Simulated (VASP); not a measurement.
# AlRu (NiAs type) (P6_3/mmc) in VASP: relaxation of cell and atoms with PBE

Aim: the relaxation of cell and atoms of AlRu (NiAs type) with PBE.

Everything below comes from runs of VASP 6.6.1. Logs are shortened: lines on timing, memory, paths and dates and some standing lists are left out, and cuts for length are marked.

## (1) The cell of the first run

Symmetry: P6_3/mmc, No. 194, hexagonal system. The conventional cell has a = 3.411 Å, b = 3.411 Å, c = 5.288 Å, α = 90.00°, β = 90.00°, γ = 120.00°. Ru (site symmetry -3m) has 6 Al at 2.37 Å and 2 Ru at 2.64 Å within 3.1 Å. Within 3.1 Å of Al (site symmetry -6m2) lie 6 Ru at 2.37 Å.

## (2) Relaxation of cell and atoms, PBE, target pressure 30 GPa, at which the enthalpy is minimised

Contents of INCAR:

```
SYSTEM = AlRu
  PREC = Accurate
  ENCUT = 600
  EDIFF = 1E-6
  ISMEAR = -1
  SIGMA = 0.1
  LREAL = .FALSE.
  LASPH = .TRUE.
  NELM = 100
  ALGO = Normal
  ISIF = 3
  LWAVE = .FALSE.
  LCHARG = .FALSE.
  GGA = PE
  IBRION = 2
  NSW = 60
  EDIFFG = -0.005
  PSTRESS = 300.0
```

Contents of KPOINTS:

```
regular mesh
0
G
  10 10 6
  0 0 0
```

Contents of POSCAR:

```
AlRu
1.0
    3.4113538697      0.0000000000      0.0000000000
   -1.7056769348      2.9543191124      0.0000000000
    0.0000000000      0.0000000000      5.2875984980
Ru Al
2 2
Direct
    0.0000000000      0.0000000000      0.0000000000
    0.0000000000      0.0000000000      0.5000000000
    0.3333333333      0.6666666667      0.2500000000
    0.6666666667      0.3333333333      0.7500000000
```

Potentials or basis: VASP PAW PBE potentials, release 64 (Ru_pv, Al).

The run is started by

```console
cat potpaw_PBE.64/Ru_pv/POTCAR potpaw_PBE.64/Al/POTCAR > POTCAR
mpirun -np 1 vasp_std > vasp.out
```

OUTCAR:

```text
SYSTEM = AlRu
   PREC = Accurate
   ENCUT = 600
   EDIFF = 1E-6
   ISMEAR = -1
   LREAL = .FALSE.
   LASPH = .TRUE.
   NELM = 100
   ISIF = 3
   GGA = PE
   IBRION = 2
   NSW = 60
   EDIFFG = -0.005
   PSTRESS = 300.0

 ion  position               nearest neighbor table
   1  0.000  0.000  0.000-   3 2.37   4 2.37   3 2.37   4 2.37   4 2.37   3 2.37   2 2.64   2 2.64

   2  0.000  0.000  0.500-   3 2.37   4 2.37   3 2.37   4 2.37   4 2.37   3 2.37   1 2.64   1 2.64

   3  0.333  0.667  0.250-   1 2.37   2 2.37   1 2.37   2 2.37   1 2.37   2 2.37   4 3.30   4 3.30
                             4 3.30   4 3.30   4 3.30   4 3.30
   4  0.667  0.333  0.750-   1 2.37   2 2.37   1 2.37   2 2.37   1 2.37   2 2.37   3 3.30   3 3.30
                             3 3.30   3 3.30   3 3.30   3 3.30

  LATTYP: Found a hexagonal cell.
 ALAT       =     3.4113538697
 C/A-ratio  =     1.5500000000

  Lattice vectors:

 A1 = (   3.4113538697,   0.0000000000,   0.0000000000)
 A2 = (  -1.7056769348,   2.9543191124,   0.0000000000)
 A3 = (   0.0000000000,   0.0000000000,   5.2875984980)

Analysis of symmetry for initial positions (statically):
=====================================================================
 Subroutine PRICEL returns:
 Original cell was already a primitive cell.

 Routine SETGRP: Setting up the symmetry group for a
 hexagonal supercell.

 Subroutine GETGRP returns: Found 24 space group operations
 (whereof 12 operations were pure point group operations)
 out of a pool of 24 trial point group operations.

The static configuration has the point symmetry D_3d.
 The point group associated with its full space group is D_6h.

Analysis of symmetry for dynamics (positions and initial velocities):
=====================================================================
 Subroutine PRICEL returns:
 Original cell was already a primitive cell.

 Routine SETGRP: Setting up the symmetry group for a
 hexagonal supercell.

 Subroutine GETGRP returns: Found 24 space group operations
 (whereof 12 operations were pure point group operations)
 out of a pool of 24 trial point group operations.

The dynamic configuration has the point symmetry D_3d.
 The point group associated with its full space group is D_6h.

 Subroutine INISYM returns: Found 24 space group operations
 (whereof 12 operations are pure point group operations),
 and found     1 'primitive' translations

----------------------------------------------------------------------------------------

                                     Primitive cell

  volume of cell :      53.2896

  direct lattice vectors                    reciprocal lattice vectors
     3.411353870  0.000000000  0.000000000     0.293138747  0.169243735  0.000000000
    -1.705676935  2.954319112  0.000000000     0.000000000  0.338487469  0.000000000
     0.000000000  0.000000000  5.287598498     0.000000000  0.000000000  0.189121772

[... 105 lines left out ...]
   IMIX   =      4    mixing-type and parameters
     AMIX     =   0.40;   BMIX     =  1.00
     AMIX_MAG =   1.60;   BMIX_MAG =  1.00
  volume/ion in A,a.u.               =      13.32        89.90
  Fermi-wavevector in a.u.,A,eV,Ry     =   1.409355  2.663294 27.024982  1.986280
  Thomas-Fermi vector in A             =   2.531419
   LORBIT       =      0    0 simple, 1 ext, 2 COOP (PROOUT), +10 PAW based schemes
   GGA     = PE    functional components
   LHFCALC =     F    Hartree Fock is set to
   AEXX    =    0.0000 exact exchange contribution
   IVDW    =     0    specifies the selected vdW correction
   LEPSILON=     F    determine dielectric tensor
   LRPA    =     F    only Hartree local field effects (RPA)
 conjugate gradient relaxation of ions
 non-spin polarized calculation
  energy-cutoff  :      600.00
  volume of cell :       53.29
 maximum number of plane-waves:      1794
 NGX is ok and might be reduce to    28

--------------------------------------- Ionic step        1  -------------------------------------------

 number of electron      34.0000001 magnetization

 Free energy of the ion-electron system (eV)
  ---------------------------------------------------
  ext. energy  EPLUGINS =         0.00000000
  ---------------------------------------------------
  free energy    TOTEN  =       -24.49694309 eV

  energy without entropy =      -24.36871948  energy(sigma->0) =      -24.43283128

------------------------ aborting loop because EDIFF is reached ----------------------------------------

  FORCE on cell =-STRESS in cart. coord.  units (eV):
  Direction    XX          YY          ZZ          XY          YZ          ZX
  --------------------------------------------------------------------------------------
  -------------------------------------------------------------------------------------
  Total        9.3550037      9.3550037     21.5693838      0.0000000      0.0000000      0.0000000
  in kB      281.2625418    281.2625418    648.4935677      0.0000000      0.0000000      0.0000000
  external PRESSURE =     103.6728837 kB  Pullay stress =     300.0000000 kB
[... 103 lines left out ...]
  energy  without entropy=      -26.2258393959  energy(sigma->0) =      -26.27698797

  enthalpy is  TOTEN    =       -15.2535155971 eV   P V=       11.0746209429

 E-fermi :   9.3305     XC(G=0): -12.0113

 val. band max:        9.2926780181   @ k =   0.4000  -0.0000   0.5000
 cond. band min:       9.3463949168   @ k =   0.3000   0.1000   0.3333
 fundamental gap:      0.0537168987
 Fermi energy:         9.3305330406

 k-point     1 :       0.0000    0.0000    0.0000
  band No.  band energies     occupation
      1     -32.6624      2.00000
      2     -32.6033      2.00000
      3     -32.6033      2.00000
      4     -32.5908      2.00000
      5     -32.5908      2.00000
      6     -32.5143      2.00000
[... 565 lines left out ...]
     20      11.0696      0.00000
     21      13.2172      0.00000

 [... further k-points ...]

[... ionic steps 4 to 15 ...]

--------------------------------------- Ionic step       16  -------------------------------------------

 number of electron      34.0000025 magnetization

------------------------ aborting loop because EDIFF is reached ----------------------------------------
[... 75 lines left out ...]
--------------------------------------- Ionic step       18  -------------------------------------------

 number of electron      34.0000025 magnetization

 Free energy of the ion-electron system (eV)
  ---------------------------------------------------
  ext. energy  EPLUGINS =         0.00000000
  ---------------------------------------------------
  free energy    TOTEN  =       -27.27713515 eV

  energy without entropy =      -27.19610505  energy(sigma->0) =      -27.23662010

 E-fermi :  12.0199     XC(G=0): -12.8973

 val. band max:       12.0149886921   @ k =   0.2000   0.1000   0.0000
 cond. band min:      12.0375433070   @ k =   0.1000   0.1000   0.3333
 fundamental gap:      0.0225546148
 Fermi energy:        12.0199459534

 k-point     1 :       0.0000    0.0000    0.0000
  band No.  band energies     occupation
      1     -30.2326      2.00000
      2     -30.2082      2.00000
      3     -30.0372      2.00000
      4     -30.0372      2.00000
      5     -30.0367      2.00000
      6     -30.0367      2.00000
[... 602 lines left out ...]
  energy  without entropy=      -27.1961050472  energy(sigma->0) =      -27.23662010

  enthalpy is  TOTEN    =       -17.8959661433 eV   P V=        9.3811690089

 reached required accuracy - stopping structural energy minimisation
```

OSZICAR:

```text
N       E                     dE             d eps       ncg     rms          rms(c)
DAV:   1     0.335757642820E+03    0.33576E+03   -0.20938E+04  2376   0.179E+03
DAV:   2    -0.152294213832E+02   -0.35099E+03   -0.34171E+03  2565   0.476E+02
DAV:   3    -0.252457862693E+02   -0.10016E+02   -0.94859E+01  2787   0.782E+01
DAV:   4    -0.253873040624E+02   -0.14152E+00   -0.14117E+00  2675   0.904E+00
[... 163 lines left out ...]
  17 F= -.17895967E+02 E0= -.17855439E+02  d E =-.335181E-05
       N       E                     dE             d eps       ncg     rms          rms(c)
DAV:   1    -0.272771407144E+02    0.74658E-03   -0.88172E-05  2442   0.986E-02    0.205E-02
DAV:   2    -0.272771356757E+02    0.50387E-05   -0.40292E-05  2482   0.546E-02    0.807E-03
DAV:   3    -0.272771351522E+02    0.52352E-06   -0.33027E-06  2058   0.150E-02
  18 F= -.17895966E+02 E0= -.17855451E+02  d E =-.299301E-05
```

Wall time 10 min (1 thread of Intel Xeon Platinum 8259CL at 2.50GHz (Skylake/Cascade Lake), shared host); peak memory 0.23 GiB.

What came out:

```
Free energy                                                : -27.2771 eV
Relaxed volume                                             : 12.53 Å³/atom
Relaxed cell                                               : a = 2.767 Å, b = 2.767 Å, c = 7.558 Å, α = 90.00°, β = 90.00°, γ = 120.00°
Space group after relaxing (to 0.1 Å)                      : P6_3/mmc (No. 194)
Energy change on relaxing (the run minimises the enthalpy) : -695.0 meV/atom
Ionic steps                                                : 18
Pressure after relaxing                                    : 30.0 GPa
Band gap on the k mesh                                     : zero (bands 17 and 18 overlap by 2.91 eV)
```

The path:
```csv
step,energy change (eV),largest force (eV/Å),pressure (GPa),volume (Å³)
1,0.0000,0.0000,40.37,53.29
2,-1.9522,0.0000,4.75,59.83
3,-1.8312,0.0000,7.52,59.15
4,-2.2417,0.0000,5.66,58.69
5,-2.9088,0.0000,5.91,56.36
6,-1.3523,0.0000,45.52,48.24
7,-3.1868,0.0000,9.31,54.47
8,-2.8720,0.0000,21.96,51.35
9,-3.1731,0.0000,14.06,53.01
10,-3.1433,0.0000,15.24,52.72
11,-2.6974,0.0000,32.73,49.74
12,-2.8130,0.0000,28.90,50.31
13,-2.8022,0.0000,29.31,50.23
14,-2.7751,0.0000,30.14,50.07
15,-2.7772,0.0000,30.09,50.09
16,-2.7781,0.0000,30.06,50.09
17,-2.7809,0.0000,29.94,50.11
18,-2.7802,0.0000,29.98,50.10
```

Final structure:
```
Ru Al
1.0
     2.76668    0.00000    0.00000
    -1.38334    2.39601    0.00000
     0.00000    0.00000    7.55786
Ru Al
2 2
Direct
  0.00000 0.00000 0.00000
  0.00000 0.00000 0.50000
  0.33333 0.66667 0.25000
  0.66667 0.33333 0.75000
```

Levels at points of the mesh, in eV from the Fermi level:
```
           k point  band 15  band 16  band 17  band 18  band 19  band 20
(0.00, 0.00, 0.00)    -1.99    -0.28    -0.28    -0.04     0.05     0.05
(0.50, 0.00, 0.00)    -1.00    -0.88     0.32     1.76     1.77     3.79
(0.00, 0.00, 0.50)    -1.47    -1.47    -0.12    -0.12    -0.12    -0.12
(0.50, 0.00, 0.50)    -1.13    -1.13     1.68     1.68     1.77     1.77
```

Caveat: the cell is relaxed towards a set pressure, so the run minimises the enthalpy, not the energy; a cell axis changed by over 15 % at a fixed basis, so the end point is rough.

The gap in the log of VASP goes by the Fermi energy; the results here count the filled bands.